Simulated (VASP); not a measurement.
Write the native input for VASP 6.6.1 that does the following.

| Property | Result |
| --- | --- |
| Task | single point |
| Functional | r2SCAN |
| Dispersion | rVV10 |
| Potentials or basis | VASP PAW PBE potentials, release 64 (Y_sv, B, Br) |
| Cutoff | 520 eV |
| k mesh | 4 × 4 × 4 |
| Occupations | fermi-dirac, width 0.03 eV |
| Spin | no spin polarisation |
| Dipole correction | no |
| Further INCAR settings | ALGO = Normal; EDIFF = 1e-06; NBANDS = 38 |

Crystal: YBBr6.

```
Y B Br
1.0
     5.87130    3.38979    2.18470
    -5.87130    3.38979    2.18470
     0.00000   -6.77959    2.18470
Y B Br
1 1 6
Direct
  0.50000 0.50000 0.50000
  0.00000 0.00000 0.00000
  0.00848 0.29687 0.29687
  0.29687 0.00848 0.29687
  0.29687 0.29687 0.00848
  0.99152 0.70313 0.70313
  0.70313 0.99152 0.70313
  0.70313 0.70313 0.99152
```

These files were run (other wordings do the same):

POSCAR

```
YBBr6
1.0
    5.8712965606      3.3897946498      2.1846960469
   -5.8712965606      3.3897946498      2.1846960469
    0.0000000000     -6.7795892995      2.1846960470
Y B Br
1 1 6
Direct
    0.5000000000      0.5000000000      0.5000000000
    0.0000000000      0.0000000000      0.0000000000
    1.0084791935      0.2968654540      0.2968654540
    0.2968654540      1.0084791935      0.2968654540
    0.2968654540      0.2968654540      1.0084791935
   -0.0084791935      0.7031345460      0.7031345460
    0.7031345460     -0.0084791935      0.7031345460
    0.7031345460      0.7031345460     -0.0084791935
```

INCAR.step1

```
PREC     = Accurate       # precision mode
ENCUT    = 520            # plane-wave cutoff, eV
ISMEAR   = -1             # smearing method
SIGMA    = 0.03           # smearing width, eV
LREAL    = F              # projectors in reciprocal space
LASPH    = T              # aspherical terms in the spheres
NELM     = 100            # most SCF steps
NBANDS   = 38             # bands
GGA      = PE             # functional
ALGO     = Normal         # electronic algorithm
EDIFF    = 1E-4           # SCF threshold, eV
LWAVE    = T              # write WAVECAR
LCHARG   = F              # write CHGCAR
```

INCAR.step2

```
PREC     = Accurate       # precision mode
ENCUT    = 520            # plane-wave cutoff, eV
EDIFF    = 1E-6           # SCF threshold, eV
ISMEAR   = -1             # smearing method
SIGMA    = 0.03           # smearing width, eV
LREAL    = F              # projectors in reciprocal space
LASPH    = T              # aspherical terms in the spheres
NELM     = 100            # most SCF steps
ALGO     = Normal         # electronic algorithm
ISIF     = 2              # what is computed and relaxed
LWAVE    = F              # write WAVECAR
LCHARG   = F              # write CHGCAR
METAGGA  = R2SCAN         # meta-GGA
LMIXTAU  = T            
LUSE_VDW = T            
IVDW_NL  = 2            
BPARAM   = 11.95        
CPARAM   = 0.0093       
NBANDS   = 38             # bands
ISTART   = 1
```

KPOINTS

```
Automatic mesh
0
Gamma
  4 4 4
```

Potentials or basis: VASP PAW PBE potentials, release 64 (Y_sv, B, Br).

The run is started by

```console
$ cat potpaw_PBE.64/Y_sv/POTCAR potpaw_PBE.64/B/POTCAR potpaw_PBE.64/Br/POTCAR > POTCAR
$ cp INCAR.step1 INCAR
$ mpirun -np 1 vasp_std > vasp.out
$ cp INCAR.step2 INCAR
$ mpirun -np 1 vasp_std > vasp.out
```

Results of the run:

```json
{
 "Pressure": "0.1 GPa",
 "Largest force": "0.016 eV/Å",
 "Band gap on the k mesh": "1.62 eV"
}
```

Caveat: the PAW data sets were made with another functional, which shifts forces and pressure a little.

Wall time 10 min on 1 thread of Intel(R) Xeon(R) 6975P-C (Granite Rapids) (shared host), peak memory 1.1 GiB.
